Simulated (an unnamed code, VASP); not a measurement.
# Two plane-wave programs on Ge3Pt

File INCAR:

```
SYSTEM = Ge3Pt
ALGO     = Normal         ! electronic algorithm
EDIFF    = 1E-7           ! SCF threshold, eV
EDIFFG   = -0.01          ! ionic threshold
ENCUT    = 600            ! plane-wave cutoff, eV
GGA      = PE             ! functional
IBRION   = 2              ! ionic algorithm
ISIF     = 3              ! what is computed and relaxed
ISMEAR   = 0              ! smearing method
LASPH    = .True.         ! aspherical terms in the spheres
LCHARG   = .False.        ! write CHGCAR
LREAL    = .False.        ! projectors in reciprocal space
LWAVE    = .False.        ! write WAVECAR
NELM     = 100            ! most SCF steps
NSW      = 100            ! ionic steps
PREC     = Accurate       ! precision mode
SIGMA    = 0.1            ! smearing width, eV
```

KPOINTS

```
k-points
0
Gamma
  14 14 6
  0 0 0
```

The input POSCAR:

```
Ge3Pt
1.0
    3.5033988640      0.0000000000      0.0000000000
    0.0000000000      3.5033988640      0.0000000000
    0.0000000000      0.0000000000      7.7188453318
Ge Pt
3 1
Direct
    0.0000000000      0.0000000000      0.6652335560
    0.0000000000      0.0000000000      0.3347664440
    0.5000000000      0.5000000000      0.0000000000
    0.0000000000      0.0000000000      0.0000000000
```

Input for the unnamed code:

```yaml
crystal:
  lattice:
    - [3.503398864, 0.0, 0.0]
    - [0.0, 3.503398864, 0.0]
    - [0.0, 0.0, 7.7188453318]
  atoms:
    - { symbol: Ge, position: [0.0, 0.0, 0.665233556] }
    - { symbol: Ge, position: [0.0, 0.0, 0.334766444] }
    - { symbol: Ge, position: [0.5, 0.5, 0.0] }
    - { symbol: Pt, position: [0.0, 0.0, 0.0] }
basis:
  ecutwfc: 420
kpoints:
  mp_grid: { grid: [14, 14, 6] }
hamiltonian:
  xc: pbe
scf:
  occupations: { method: gaussian, width: 0.1 }
output:
  forces: true
  stress: true
  eigenvalues: true
relax:
  adjacent_minimum: "off"
  f_tol: 0.01
  max_steps: 80
  cell: { stress_tol: 0.05 }
```

Alike in both runs: task relaxation of cell and atoms; functional PBE; k mesh 14 × 14 × 6; occupations gaussian, width 0.1 eV; no spin polarisation.

|  | VASP | unnamed code |
| --- | --- | --- |
| version | VASP 6.6.1 | unnamed code |
| potentials or method | VASP PAW PBE potentials, release 64 (Ge_d, Pt) | scalar-relativistic, plane waves, PAW |
| plane-wave cutoff (eV) | 600 | 420 |
| valence electrons in the cell | 52 | 60 |

VASP gave:

* gap on the k mesh at the Fermi level, each at its own relaxed structure (eV): none
* relaxed volume (Å³/atom): 23.75
* relaxed length of the cell vector where the two differ most in proportion (Å): 3.507

**Question.** Estimate the unnamed code's values.

**Answer.** gap on the k mesh at the Fermi level, each at its own relaxed structure (eV): none; relaxed volume (Å³/atom): 23.74; relaxed length of the cell vector where the two differ most in proportion (Å): 3.506.

A gap of «none» marks a metal or a gap that the smearing closes. VASP's potentials hold 52 valence electrons a cell and the unnamed code's 60, so a difference there can come from the potentials and not from the codes.

Spin-orbit coupling is off throughout.

How long it took:

|  | unnamed code | VASP |
| --- | --- | --- |
| wall time | 197 s | not given |
| run on | 1 thread | 1 core |
| processor | Intel Xeon at 2.5 GHz (Skylake/Cascade Lake) | Intel Xeon Platinum 8259CL (Skylake/Cascade Lake) |
| launch command | `dft run input.yaml --threads 1 --pin off --max-ram 2560MiB --backend cpu --events-out ev --progress --plain --runs-dir out` | `mpirun -np 1 vasp_std > vasp.out` |

Each time is that of a single run on a host shared with other jobs, which can slow it. The unnamed code's time covers its whole relaxation, of 4 steps. The unnamed code was a development build.
